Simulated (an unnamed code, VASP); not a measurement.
## Nb in VASP and in the unnamed code

The input POSCAR:

```
Nb
1.0
   -1.6639500000      1.6639500000      1.7055487500
    1.6639500000     -1.6639500000      1.7055487500
    1.6639500000      1.6639500000     -1.7055487500
Nb
1
Direct
    0.0000000000      0.0000000000      0.0000000000
```

The input INCAR.step1:

```
SYSTEM = Nb
PREC     = Accurate       ! precision mode
ENCUT    = 520            ! plane-wave cutoff, eV
ISMEAR   = 0              ! smearing method
SIGMA    = 0.15           ! smearing width, eV
LREAL    = .FALSE.        ! projectors in reciprocal space
LASPH    = .TRUE.         ! aspherical terms in the spheres
NELM     = 60             ! most SCF steps
NBANDS   = 12             ! bands
GGA      = PE             ! functional
ALGO     = Normal         ! electronic algorithm
EDIFF    = 1E-4           ! SCF threshold, eV
LWAVE    = .TRUE.         ! write WAVECAR
LCHARG   = .FALSE.        ! write CHGCAR
```

INCAR.step2

```
SYSTEM = Nb
PREC     = Accurate       ! precision mode
ENCUT    = 520            ! plane-wave cutoff, eV
EDIFF    = 1E-6           ! SCF threshold, eV
ISMEAR   = 0              ! smearing method
SIGMA    = 0.15           ! smearing width, eV
LREAL    = .FALSE.        ! projectors in reciprocal space
LASPH    = .TRUE.         ! aspherical terms in the spheres
NELM     = 60             ! most SCF steps
ALGO     = Normal         ! electronic algorithm
ISIF     = 2              ! what is computed and relaxed
LWAVE    = .FALSE.        ! write WAVECAR
LCHARG   = .FALSE.        ! write CHGCAR
METAGGA  = R2SCAN         ! meta-GGA
LMIXTAU  = .TRUE.       
NBANDS   = 12             ! bands
ISTART   = 1
```

File KPOINTS:

```
Automatic mesh
0
G
  20 20 20
  0 0 0
```

Input for the unnamed code:

```yaml
crystal:
  lattice:
    - [-1.66395, 1.66395, 1.70554875]
    - [1.66395, -1.66395, 1.70554875]
    - [1.66395, 1.66395, -1.70554875]
  atoms:
    - { symbol: Nb, position: [0.0, 0.0, 0.0] }
basis:
  ecutwfc: 500
kpoints:
  mp_grid: { grid: [20, 20, 20] }
hamiltonian:
  xc: r2scan
scf:
  occupations: { method: gaussian, width: 0.15 }
output:
  forces: true
  stress: true
  eigenvalues: true
```

Change from the starting cell: strain +0.000 along x and y, +0.025 along z, atoms carried along.

Alike in both runs: task single point; functional r2SCAN; k mesh 20 × 20 × 20; occupations gaussian, width 0.15 eV; no spin polarisation.

|  | VASP | unnamed code |
| --- | --- | --- |
| version | VASP 6.6.1 | unnamed code |
| potentials or method | VASP PAW PBE potentials, release 64 (Nb_sv) | scalar-relativistic, plane waves, PAW |
| plane-wave cutoff (eV) | 520 | 500 |
| valence electrons in the cell | 13 | 13 |

The unnamed code gave:

* gap on the k mesh at the Fermi level (eV): none
* pressure (GPa): -7.5
* traceless stress, the component that is largest in VASP (GPa): -1.66

Task: Estimate VASP's values.

Result: gap on the k mesh at the Fermi level (eV): none; pressure (GPa): -7.6; traceless stress, the component that is largest in VASP (GPa): -1.66.

VASP's potentials were made for PBE, not for r2SCAN. A gap of «none» marks a metal or a gap that the smearing closes.
